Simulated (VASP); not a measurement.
# NiO2 (P6_3/mmc) in VASP: notebook, part 3 of 3

VASP 6.6.1. Earlier steps stand in the parts before.

## 6. Relaxation of cell and atoms, r2SCAN

This run uses another cell than the first one, of 12.92 Å³/atom.

POSCAR

```
NiO2
1.0
    2.9121517351      0.0000000000      0.0000000000
   -1.4560758676      2.5219973823      0.0000000000
    0.0000000000      0.0000000000     10.5552700000
Ni O
2 4
Direct
    0.0000000000      0.0000000000      0.0000000000
    0.0000000000      0.0000000000      0.5000000000
    0.6666666700      0.3333333300      0.0890790000
    0.6666666700      0.3333333300      0.4109210000
    0.3333333300      0.6666666700      0.9109210000
    0.3333333300      0.6666666700      0.5890790000
```

INCAR.step1

```
SYSTEM = NiO2
PREC = Accurate
ENCUT = 600
ISMEAR = 0
SIGMA = 0.1
LREAL = .FALSE.
LASPH = .TRUE.
NELM = 100
GGA = PE
ALGO = Normal
EDIFF = 1E-4
LWAVE = .TRUE.
LCHARG = .FALSE.
```

INCAR.step2

```
SYSTEM = NiO2
PREC = Accurate
ENCUT = 600
EDIFF = 1E-6
ISMEAR = 0
SIGMA = 0.1
LREAL = .FALSE.
LASPH = .TRUE.
NELM = 100
ALGO = Normal
ISIF = 3
LWAVE = .FALSE.
LCHARG = .FALSE.
METAGGA = R2SCAN
LMIXTAU = .TRUE.
IBRION = 2
NSW = 100
EDIFFG = -0.05
ISTART = 1
```

KPOINTS

```
regular mesh
0
G
  6 6 2
  0 0 0
```

Potentials or basis: VASP PAW PBE potentials, release 64 (Ni, O).

Run with:

```sh
cat potpaw_PBE.64/Ni/POTCAR potpaw_PBE.64/O/POTCAR > POTCAR
cp INCAR.step1 INCAR
mpirun -np 1 vasp_std > vasp.out
cp INCAR.step2 INCAR
mpirun -np 1 vasp_std > vasp.out
```

OUTCAR:

```text
SYSTEM = NiO2
   PREC = Accurate
   ENCUT = 600
   EDIFF = 1E-6
   ISMEAR = 0
   LREAL = .FALSE.
   LASPH = .TRUE.
   NELM = 100
   ISIF = 3
   METAGGA = R2SCAN
   IBRION = 2
   NSW = 100
   EDIFFG = -0.05
   ISTART = 1

 ion  position               nearest neighbor table
   1  0.000  0.000  0.000-   3 1.93   5 1.93   3 1.93   5 1.93   3 1.93   5 1.93
   2  0.000  0.000  0.500-   4 1.93   6 1.93   4 1.93   6 1.93   4 1.93   6 1.93
   3  0.667  0.333  0.089-   1 1.93   1 1.93   1 1.93
   4  0.667  0.333  0.411-   2 1.93   2 1.93   2 1.93
   5  0.333  0.667  0.911-   1 1.93   1 1.93   1 1.93
   6  0.333  0.667  0.589-   2 1.93   2 1.93   2 1.93

  LATTYP: Found a hexagonal cell.
 ALAT       =     2.9121517351
 C/A-ratio  =     3.6245604488

  Lattice vectors:

 A1 = (   2.9121517351,   0.0000000000,   0.0000000000)
 A2 = (  -1.4560758676,   2.5219973823,   0.0000000000)
 A3 = (   0.0000000000,   0.0000000000,  10.5552700000)

Analysis of symmetry for initial positions (statically):
=====================================================================
 Subroutine PRICEL returns:
 Original cell was already a primitive cell.

 Routine SETGRP: Setting up the symmetry group for a
 hexagonal supercell.

 Subroutine GETGRP returns: Found 24 space group operations
 (whereof 12 operations were pure point group operations)
 out of a pool of 24 trial point group operations.

The static configuration has the point symmetry D_3d.
 The point group associated with its full space group is D_6h.

Analysis of symmetry for dynamics (positions and initial velocities):
=====================================================================
 Subroutine PRICEL returns:
 Original cell was already a primitive cell.

 Routine SETGRP: Setting up the symmetry group for a
 hexagonal supercell.

 Subroutine GETGRP returns: Found 24 space group operations
 (whereof 12 operations were pure point group operations)
 out of a pool of 24 trial point group operations.

The dynamic configuration has the point symmetry D_3d.
 The point group associated with its full space group is D_6h.

 Subroutine INISYM returns: Found 24 space group operations
 (whereof 12 operations are pure point group operations),
 and found     1 'primitive' translations

----------------------------------------------------------------------------------------

                                     Primitive cell

  volume of cell :      77.5225

  direct lattice vectors                    reciprocal lattice vectors
     2.912151735  0.000000000  0.000000000     0.343388701  0.198255559  0.000000000
    -1.456075868  2.521997382  0.000000000     0.000000000  0.396511117  0.000000000
     0.000000000  0.000000000 10.555270000     0.000000000  0.000000000  0.094739405

  length of vectors
     2.912151735  2.912151735 10.555270000     0.396511117  0.396511117  0.094739405

  position of ions in fractional coordinates (direct lattice)
     0.000000000  0.000000000  0.000000000
     0.000000000  0.000000000  0.500000000
     0.666666670  0.333333330  0.089079000
     0.666666670  0.333333330  0.410921000
     0.333333330  0.666666670  0.910921000
     0.333333330  0.666666670  0.589079000

  ion indices of the primitive-cell ions
   primitive index   ion index
                 1           1
                 2           2
                 3           3
                 4           4
                 5           5
                 6           6
[... 40 lines left out ...]
  0.166667  0.166667  0.500000      6.000000
  0.333333  0.166667  0.500000     12.000000
  0.333333  0.333333  0.500000      2.000000
   k-points           NKPTS =     14   k-points in BZ     NKDIM =     14   number of bands    NBANDS=     26
   number of dos      NEDOS =    301   number of ions     NIONS =      6
   total plane-waves  NPLWV =  48384
   dimension x,y,z NGX =    24 NGY =   24 NGZ =   84
   dimension x,y,z NGXF=    48 NGYF=   48 NGZF=  168
   ions per type =               2   4
   NGX,Y,Z   is equivalent  to a cutoff of  13.70, 13.70, 13.23 a.u.
   NGXF,Y,Z  is equivalent  to a cutoff of  27.40, 27.40, 26.46 a.u.
 SYSTEM =  NiO2
   PREC   = accura    normal or accurate (medium, high low for compatibility)
   ISTART =      1    job   : 0-new  1-cont  2-samecut
   ICHARG =      0    charge: 1-file 2-atom 10-const
   ISPIN  =      1    spin polarized calculation?
   LNONCOLLINEAR =      F non collinear calculations
   LSORBIT =      F    spin-orbit coupling
   LASPH  =      T    aspherical Exc in radial PAW
   ENCUT  =  600.0 eV  44.10 Ry    6.64 a.u.   5.82  5.82 21.08*2*pi/ulx,y,z
   NELM   =    100;   NELMIN=  2; NELMDL=  0     # of ELM steps
   EDIFF  = 0.1E-05   stopping-criterion for ELM
   LREAL  =      F    real-space projection
   EDIFFG = -.5E-01   stopping-criterion for IOM
   NSW    =    100    number of steps for IOM
   IBRION =      2    ionic relax: 0-MD 1-quasi-New 2-CG
   NFREE  =      1    steps in history (QN), initial steepest desc. (CG)
   ISIF   =      3    stress and relaxation
   ISYM   =      2    0-nonsym 1-usesym 2-fastsym
   POTIM  = 0.5000    time-step for ionic-motion
   TEBEG  =    0.0;   TEEND  =   0.0 temperature during run
   PSTRESS=    0.0 pullay stress
   NELECT =      44.0000    total number of electrons
   NUPDOWN=      -1.0000    fix difference up-down
   EMIN   =  10.00;   EMAX   =-10.00  energy-range for DOS
   EFERMI =   0.00;   METHOD = LEGACY
   ISMEAR =     0;   SIGMA  =   0.10  broadening in eV -4-tet -1-fermi 0-gaus
   EFERMI_NEDOS =   21; number of points for ismear=-14 and -15
   IALGO  =     38    algorithm
   IMIX   =      4    mixing-type and parameters
     AMIX     =   0.40;   BMIX     =  1.00
     AMIX_MAG =   1.60;   BMIX_MAG =  1.00
  volume/ion in A,a.u.               =      12.92        87.19
  Fermi-wavevector in a.u.,A,eV,Ry     =   1.355449  2.561427 24.997181  1.837241
  Thomas-Fermi vector in A             =   2.482535
   LORBIT       =      0    0 simple, 1 ext, 2 COOP (PROOUT), +10 PAW based schemes
   METAGGA = R2SCAN    functional components
   LHFCALC =     F    Hartree Fock is set to
   AEXX    =    0.0000 exact exchange contribution
   IVDW    =     0    specifies the selected vdW correction
   LEPSILON=     F    determine dielectric tensor
   LRPA    =     F    only Hartree local field effects (RPA)
 conjugate gradient relaxation of ions
 non-spin polarized calculation
 Gauss-broadening in eV      SIGMA  =   0.10
  energy-cutoff  :      600.00
  volume of cell :       77.52
 maximum number of plane-waves:      2610
 NGX is ok and might be reduce to    24
   NGX = 11   NGY = 11   NGZ = 43

--------------------------------------- Ionic step        1  -------------------------------------------

 number of electron      43.9999976 magnetization

 Free energy of the ion-electron system (eV)
  ---------------------------------------------------
  ext. energy  EPLUGINS =         0.00000000
  ---------------------------------------------------
  free energy    TOTEN  =       -52.45949544 eV

  energy without entropy =      -52.45949544  energy(sigma->0) =      -52.45949544

------------------------ aborting loop because EDIFF is reached ----------------------------------------

  FORCE on cell =-STRESS in cart. coord.  units (eV):
  Direction    XX          YY          ZZ          XY          YZ          ZX
  --------------------------------------------------------------------------------------
  -------------------------------------------------------------------------------------
  Total       -9.4567270     -9.4567270     -3.6335305      0.0000000      0.0000000      0.0000000
  in kB     -195.4445017   -195.4445017    -75.0950673      0.0000000      0.0000000      0.0000000
  external PRESSURE =    -155.3280236 kB  Pullay stress =       0.0000000 kB
[... 27 lines left out ...]
--------------------------------------- Ionic step        2  -------------------------------------------

 number of electron      44.0000006 magnetization

 E-fermi :   2.3669     XC(G=0): -10.9178

 val. band max:        1.8580614999   @ k =   0.0000   0.0000   0.0000
 cond. band min:       3.7378027572   @ k =   0.3333   0.0000   0.0000
 fundamental gap:      1.8797412573
 Fermi energy:         2.3668540624

 k-point     1 :       0.0000    0.0000    0.0000
  band No.  band energies     occupation
      1     -19.7431      2.00000
      2     -19.7230      2.00000
      3     -16.6164      2.00000
      4     -16.5710      2.00000
      5      -4.6923      2.00000
      6      -4.6922      2.00000
[... 554 lines left out ...]
--------------------------------------- Ionic step        6  -------------------------------------------

 number of electron      43.9999996 magnetization

 Free energy of the ion-electron system (eV)
  ---------------------------------------------------
  ext. energy  EPLUGINS =         0.00000000
  ---------------------------------------------------
  free energy    TOTEN  =       -52.91827568 eV

  energy without entropy =      -52.91827568  energy(sigma->0) =      -52.91827568

 E-fermi :   1.1883     XC(G=0): -10.4884

 val. band max:        0.7355912663   @ k =   0.1667   0.0000   0.0000
 cond. band min:       2.4487117588   @ k =   0.3333   0.0000   0.0000
 fundamental gap:      1.7131204926
 Fermi energy:         1.1883265800

 k-point     1 :       0.0000    0.0000    0.0000
  band No.  band energies     occupation
      1     -19.5646      2.00000
      2     -19.5419      2.00000
      3     -17.2563      2.00000
      4     -17.2139      2.00000
      5      -4.7672      2.00000
      6      -4.5714      2.00000
[... 428 lines left out ...]
  FREE ENERGIE OF THE ION-ELECTRON SYSTEM (eV)
  ---------------------------------------------------
  free  energy   TOTEN  =       -52.9182756762 eV

  energy  without entropy=      -52.9182756762  energy(sigma->0) =      -52.91827568

 reached required accuracy - stopping structural energy minimisation
```

Wall time 6.1 min (1 thread of Intel Xeon 6975P-C (Granite Rapids), shared host); peak memory 0.24 GiB.

What came out:

- Free energy: -52.9183 eV
- Relaxed volume: 11.75 Å³/atom
- Relaxed cell: a = 2.779 Å, b = 2.779 Å, c = 10.534 Å, α = 90.00°, β = 90.00°, γ = 120.00°
- Space group after relaxing (to 0.1 Å): P6_3/mmc (No. 194)
- Energy gained by relaxing: 76.5 meV/atom
- Ionic steps: 6
- Pressure after relaxing: -0.3 GPa
- Largest force after relaxing: 0.014 eV/Å
- Band gap on the k mesh: 1.71 eV (least direct gap 1.96 eV)

Forces on the atoms (eV/Å):
```
Ni   0.000  0.000  0.000
Ni   0.000  0.000  0.000
O    0.000  0.000  0.014
O    0.000  0.000 -0.014
O    0.000  0.000 -0.014
O    0.000  0.000  0.014
```

Stress tensor (GPa, compression positive):
```
-0.20  0.00  0.00
 0.00 -0.20  0.00
 0.00  0.00 -0.57
```

The path:
| step | energy change (eV) | largest force (eV/Å) | pressure (GPa) | volume (Å³) |
| --- | --- | --- | --- | --- |
| 1 | 0.0000 | 0.8830 | -15.53 | 77.52 |
| 2 | 0.3274 | 2.8380 | 30.52 | 64.25 |
| 3 | -0.4188 | 0.4285 | -0.58 | 71.32 |
| 4 | -0.4191 | 0.4604 | -0.20 | 71.20 |
| 5 | -0.4567 | 0.1153 | -0.30 | 70.64 |
| 6 | -0.4588 | 0.0143 | -0.32 | 70.48 |

Final structure:
```cif
data_structure
_symmetry_space_group_name_H-M 'P 1'
_symmetry_Int_Tables_number 1
_cell_length_a 2.7795
_cell_length_b 2.7795
_cell_length_c 10.5341
_cell_angle_alpha 90.000
_cell_angle_beta 90.000
_cell_angle_gamma 120.000
_cell_volume 70.48
loop_
_atom_site_label
_atom_site_type_symbol
_atom_site_fract_x
_atom_site_fract_y
_atom_site_fract_z
_atom_site_occupancy
Ni1 Ni 0.00000 0.00000 0.00000 1
Ni2 Ni 0.00000 0.00000 0.50000 1
O1 O 0.66667 0.33333 0.08957 1
O2 O 0.66667 0.33333 0.41043 1
O3 O 0.33333 0.66667 0.91043 1
O4 O 0.33333 0.66667 0.58957 1
```

Caveat: the PAW data sets were made with another functional, which shifts forces and pressure a little; the run has no spin polarisation. A k mesh can miss the band edges.

## 7. The runs side by side

| task | cell | k mesh | cutoff (eV) | smearing | gap on the mesh (eV) | pressure (GPa) | largest force (eV/Å) |
| --- | --- | --- | --- | --- | --- | --- | --- |
| single point | a = 2.775, b = 2.775, c = 10.346 Å, angles 90.0, 90.0, 120.0°, 6 atoms, atomic positions A | 6 × 6 × 2 | 520 | gaussian 0.1 eV | 1.69 | 1.1 | 0.11 |
| single point | a = 2.773, b = 2.773, c = 10.270 Å, angles 90.0, 90.0, 120.0°, 6 atoms, atomic positions B | 12 × 12 × 4 | 520 | gaussian 0.02 eV | 1.57 | 1.4 | 0.14 |
| single point | a = 2.773, b = 2.773, c = 10.270 Å, angles 90.0, 90.0, 120.0°, 6 atoms, atomic positions B | 12 × 12 × 4 | 520 | gaussian 0.05 eV | 1.57 | 1.5 | 0.14 |
| relaxation of cell and atoms | relaxed from a = 2.912, b = 2.912, c = 10.555 Å, angles 90.0, 90.0, 120.0°, 6 atoms, atomic positions C | 6 × 6 × 2 | 600 | gaussian 0.1 eV | 1.71 | -0.3 | 0.01 |

Alike in all rows: level r2SCAN; potentials or basis VASP PAW PBE potentials, release 64 (Ni, O); no spin polarisation.

Caveats: some runs use coarse meshes; the PAW data sets were made with another functional, which shifts forces and pressure a little; the run has no spin polarisation.

Total energies depend on the potentials used, so only differences within one code and one set of settings carry meaning.
